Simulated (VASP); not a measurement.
# In (I4/mmm) in VASP: elastic constants with SVWN5

Aim: the elastic constants of In with SVWN5.

Program: VASP 6.6.1. These are calculated values, not measurements. Logs are shortened: lines on timing, memory, paths and dates and some standing lists are left out, and cuts for length are marked.

### Step 1. The cell of the first run

The structure is tetragonal, space group I4/mmm (No. 139). The conventional cell has a = 3.251 Å, b = 3.251 Å, c = 4.947 Å, α = 90.00°, β = 90.00°, γ = 90.00°. Within 4.3 Å of In (site symmetry 4/mmm) lie 12 In at 3.25 to 3.38 Å.

### Step 2. Elastic constants, SVWN5

INCAR

```
PREC = Accurate
ENCUT = 600
EDIFF = 1E-8
ISMEAR = -1
SIGMA = 0.05
LREAL = False
LASPH = True
NELM = 60
ALGO = Normal
ISIF = 3
LWAVE = False
LCHARG = False
GGA = VW
IBRION = 6
NFREE = 2
POTIM = 0.015
NSW = 1
```

KPOINTS

```
Automatic mesh
0
Gamma
  8 8 8
```

POSCAR

```
In
1.0
    3.3769064440      0.0000000000      0.0000000000
    0.2472340475      3.3678438885      0.0000000000
   -1.8120702458     -1.6839219442      2.2987617192
In
1
Direct
    0.0000000000      0.0000000000      0.0000000000
```

Potentials or basis: VASP PAW PBE potentials, release 64 (In_d).

Started as:

```sh
$ cat potpaw_PBE.64/In_d/POTCAR > POTCAR
$ mpirun -np 1 vasp_std > vasp.out
```

OUTCAR:

```text
PREC = Accurate
   ENCUT = 600
   EDIFF = 1E-8
   ISMEAR = -1
   LREAL = False
   LASPH = True
   NELM = 60
   ISIF = 3
   GGA = VW
   IBRION = 6
   NFREE = 2
   POTIM = 0.015
   NSW = 1

 ion  position               nearest neighbor table
   1  0.000  0.000  0.000-

  LATTYP: Found a body centered tetragonal cell.
 ALAT       =     3.2509400000
 C/A-ratio  =     1.5218367610

  Lattice vectors:

 A1 = (   3.3769064440,   0.0000000000,   0.0000000000)
 A2 = (   0.2472340475,   3.3678438885,   0.0000000000)
 A3 = (  -1.8120702458,  -1.6839219442,   2.2987617192)

Analysis of symmetry for initial positions (statically):
=====================================================================
 Subroutine PRICEL returns:
 Original cell was already a primitive cell.

 Routine SETGRP: Setting up the symmetry group for a
 body centered tetragonal supercell.

 Subroutine GETGRP returns: Found 16 space group operations
 (whereof 16 operations were pure point group operations)
 out of a pool of 16 trial point group operations.

The static configuration has the point symmetry D_4h.

Analysis of symmetry for dynamics (positions and initial velocities):
=====================================================================
 Subroutine PRICEL returns:
 Original cell was already a primitive cell.

 Routine SETGRP: Setting up the symmetry group for a
 body centered tetragonal supercell.

 Subroutine GETGRP returns: Found 16 space group operations
 (whereof 16 operations were pure point group operations)
 out of a pool of 16 trial point group operations.

The dynamic configuration has the point symmetry D_4h.

 Subroutine INISYM returns: Found 16 space group operations
 (whereof 16 operations are pure point group operations),
 and found     1 'primitive' translations

----------------------------------------------------------------------------------------

                                     Primitive cell

  volume of cell :      26.1436

  direct lattice vectors                    reciprocal lattice vectors
     3.376906444  0.000000000  0.000000000     0.296129021 -0.021738887  0.217508407
     0.247234047  3.367843888  0.000000000     0.000000000  0.296925877  0.217508407
    -1.812070246 -1.683921944  2.298761719     0.000000000  0.000000000  0.435016814

  length of vectors
     3.376906444  3.376906444  3.376906444     0.368069129  0.368069129  0.435016814

  position of ions in fractional coordinates (direct lattice)
     0.000000000  0.000000000  0.000000000

  ion indices of the primitive-cell ions
   primitive index   ion index
                 1           1

----------------------------------------------------------------------------------------

 KPOINTS: Automatic mesh

Automatic generation of k-mesh.
 Grid dimensions read from file:
 generate k-points for:    8    8    8

 Generating k-lattice:

  Cartesian coordinates                     Fractional coordinates (reciprocal lattice)
     0.037016128 -0.002717361  0.027188551     0.125000000  0.000000000  0.000000000
     0.000000000  0.037115735  0.027188551     0.000000000  0.125000000  0.000000000
     0.000000000  0.000000000  0.054377102     0.000000000  0.000000000  0.125000000
[... 96 lines left out ...]

 number of electron      13.0000006 magnetization

 Free energy of the ion-electron system (eV)
  ---------------------------------------------------
  ext. energy  EPLUGINS =         0.00000000
  ---------------------------------------------------
  free energy    TOTEN  =        -3.17351187 eV

  energy without entropy =       -3.16927675  energy(sigma->0) =       -3.17139431

------------------------ aborting loop because EDIFF is reached ----------------------------------------

  FORCE on cell =-STRESS in cart. coord.  units (eV):
  Direction    XX          YY          ZZ          XY          YZ          ZX
  --------------------------------------------------------------------------------------
  -------------------------------------------------------------------------------------
  Total       -0.3121081     -0.3570033     -0.6411616      0.3057830     -0.0000000      0.0000000
  in kB      -19.1271702    -21.8785170    -39.2928134     18.7395434     -0.0000000      0.0000000
  external PRESSURE =     -26.7661669 kB  Pullay stress =       0.0000000 kB
[... 86 lines left out ...]
  FREE ENERGIE OF THE ION-ELECTRON SYSTEM (eV)
  ---------------------------------------------------
  free  energy   TOTEN  =        -3.1771428746 eV

  energy  without entropy=       -3.1724349097  energy(sigma->0) =       -3.17478889

[... ionic steps 4 to 12 ...]

--------------------------------------- Ionic step       13  -------------------------------------------

 number of electron      13.0000005 magnetization

------------------------ aborting loop because EDIFF is reached ----------------------------------------
[... 65 lines left out ...]
--------------------------------------- Ionic step       15  -------------------------------------------

 number of electron      13.0000003 magnetization

 Free energy of the ion-electron system (eV)
  ---------------------------------------------------
  ext. energy  EPLUGINS =         0.00000000
  ---------------------------------------------------
  free energy    TOTEN  =        -3.17350878 eV

  energy without entropy =       -3.16927367  energy(sigma->0) =       -3.17139122

 E-fermi :   7.2106     XC(G=0): -10.5213

 val. band max:        7.1387237525   @ k =  -0.3750   0.3750   0.3750
 cond. band min:       7.2439887399   @ k =  -0.3750   0.3750   0.2500
 fundamental gap:      0.1052649874
 Fermi energy:         7.2105600807

 k-point     1 :       0.0000    0.0000    0.0000
  band No.  band energies     occupation
      1      -7.4347      2.00000
      2      -7.3259      2.00000
      3      -7.3259      2.00000
      4      -7.2421      2.00000
      5      -7.1376      2.00000
      6      -2.4245      2.00000
      7      17.5768      0.00000
      8      17.5768      0.00000
      9      17.7340      0.00000
     10      18.8900      0.00000
[... 287 lines left out ...]
 k-point    24 :       0.3750    0.1250    0.1250
  band No.  band energies     occupation
      1      -7.3755      2.00000
      2      -7.3613      2.00000
      3      -7.2232      2.00000
      4      -7.1779      2.00000
      5      -7.0156      2.00000
      6       3.5943      2.00000
      7       4.8825      2.00000
      8      11.3330      0.00000
      9      12.4651      0.00000
     10      16.9377      0.00000

 [... further k-points ...]

------------------------ aborting loop because EDIFF is reached ----------------------------------------

  FORCE on cell =-STRESS in cart. coord.  units (eV):
  Direction    XX          YY          ZZ          XY          YZ          ZX
  --------------------------------------------------------------------------------------
  -------------------------------------------------------------------------------------
  Total       -0.3103579     -0.3552458     -0.6393584      0.3057338     -0.0000000      0.0000000
  in kB      -19.0199083    -21.7708123    -39.1823068     18.7365283     -0.0000000      0.0000000
  external PRESSURE =     -26.6576758 kB  Pullay stress =       0.0000000 kB
[... 16 lines left out ...]
  FREE ENERGIE OF THE ION-ELECTRON SYSTEM (eV)
  ---------------------------------------------------
  free  energy   TOTEN  =        -3.1735087766 eV

  energy  without entropy=       -3.1692736699  energy(sigma->0) =       -3.17139122

 INTERNAL STRAIN TENSORS FROM STRAINED CELLS
 ============================================

 INTERNAL STRAIN TENSOR FOR ION    1 for displacements in x,y,z  (eV/Angst):
          X           Y           Z          XY          YZ          ZX
  --------------------------------------------------------------------------------
  x     0.00000    -0.00000     0.00000     0.00000    -0.00000    -0.00000
  y     0.00000     0.00000    -0.00000    -0.00000     0.00000     0.00000
  z     0.00000     0.00000     0.00000     0.00000     0.00000     0.00000

 INTERNAL STRAIN TENSORS FROM DISPLACED ATOMS
 ============================================

 INTERNAL STRAIN TENSOR FOR ION    1 for displacements in x,y,z  (eV/Angst):
          X           Y           Z          XY          YZ          ZX
  --------------------------------------------------------------------------------
  x     0.00000     0.00000     0.00000     0.00000     0.00000     0.00000
  y     0.00000     0.00000     0.00000     0.00000     0.00000     0.00000
  z     0.00000     0.00000     0.00000     0.00000     0.00000     0.00000

 Eigenvectors and eigenvalues of the dynamical matrix
 ----------------------------------------------------

   1 f  =    0.000000 THz     0.000000 2PiTHz    0.000000 cm-1     0.000000 meV
             X         Y         Z           dx          dy          dz
      0.000000  0.000000  0.000000    -0.496539    0.534327    0.684064

   2 f  =    0.000000 THz     0.000000 2PiTHz    0.000000 cm-1     0.000000 meV
             X         Y         Z           dx          dy          dz
      0.000000  0.000000  0.000000    -0.465663    0.501101   -0.729422

   3 f  =    0.000000 THz     0.000000 2PiTHz    0.000000 cm-1     0.000000 meV
             X         Y         Z           dx          dy          dz
      0.000000  0.000000  0.000000     0.732534    0.680730    0.000000

--------------------------------------------------------------------------------------------------------

 ELASTIC MODULI CONTR FROM IONIC RELAXATION (kBar)
 Direction    XX          YY          ZZ          XY          YZ          ZX
 --------------------------------------------------------------------------------
 XX           0.0000      0.0000      0.0000      0.0000      0.0000      0.0000
 YY           0.0000      0.0000      0.0000      0.0000      0.0000      0.0000
 ZZ           0.0000      0.0000      0.0000      0.0000      0.0000      0.0000
 XY           0.0000      0.0000      0.0000      0.0000      0.0000      0.0000
 YZ           0.0000      0.0000      0.0000      0.0000      0.0000      0.0000
 ZX           0.0000      0.0000      0.0000      0.0000      0.0000      0.0000
 --------------------------------------------------------------------------------

 TOTAL ELASTIC MODULI (kBar)
 Direction    XX          YY          ZZ          XY          YZ          ZX
 --------------------------------------------------------------------------------
 XX         578.0239    157.9637    427.3439     99.8501      0.0000     -0.0000
 YY         157.9637    543.4181    431.1629    135.8516      0.0000     -0.0000
 ZZ         427.3439    431.1629     79.1768    -26.0115      0.0000     -0.0000
 XY          99.8501    135.8516    -26.0115    -42.5082     -0.0000      0.0000
 YZ           0.0000      0.0000      0.0000     -0.0000    228.1924    -23.6895
 ZX          -0.0000     -0.0000     -0.0000      0.0000    -23.6895    224.7143
 --------------------------------------------------------------------------------
```

Wall time 5 min (1 thread of AMD EPYC 9R45 (Zen 5), shared host); peak memory 0.29 GiB.

What came out:

```yaml
Voigt_bulk_modulus: 33 GPa
```

Elastic tensor in Voigt notation (GPa, in the Cartesian axes of the cell as first typed):
```
56 14 40  0  0 10
14 52 40  0  0 14
40 40  4  0  0 -3
 0  0  0 23 -2  0
 0  0  0 -2 22  0
10 14 -3  0  0 -4
```

Clamped-ion elastic tensor (GPa):
```
56 14 40  0  0 10
14 52 40  0  0 14
40 40  4  0  0 -3
 0  0  0 23 -2  0
 0  0  0 -2 22  0
10 14 -3  0  0 -4
```

Pressure term: the pressures along x, y and z are −1.9, −2.2 and −3.9 GPa, with shear stresses of up to 1.9 GPa, from OUTCAR's first "in kB" line. With IBRION = 6, VASP's tables follow a convention in which the nine constants of the upper-left block (C11, C12, …, C33) lack the cell's pressure, while stability, moduli and sound speeds follow from the slopes of stress against strain, which include it. So each of those nine had the mean of the pressures along its two axes added, and the others, such as C44, are unchanged. For a stress that isn't hydrostatic this is approximate, and the constants may still be off by about 2 GPa. That makes C11 56 GPa in place of 58, and the Voigt bulk modulus 33 GPa in place of 36. The table in the OUTCAR excerpt is as VASP printed it.

Caveat: the cell is under stress, which shifts elastic constants; the elastic tensor has a negative eigenvalue, so either the cell is unstable as it stands or the mesh is too thin; the PAW data sets were made with another functional, which shifts forces and pressure a little; spin-orbit coupling is left out, which moves the levels of the heavy elements.
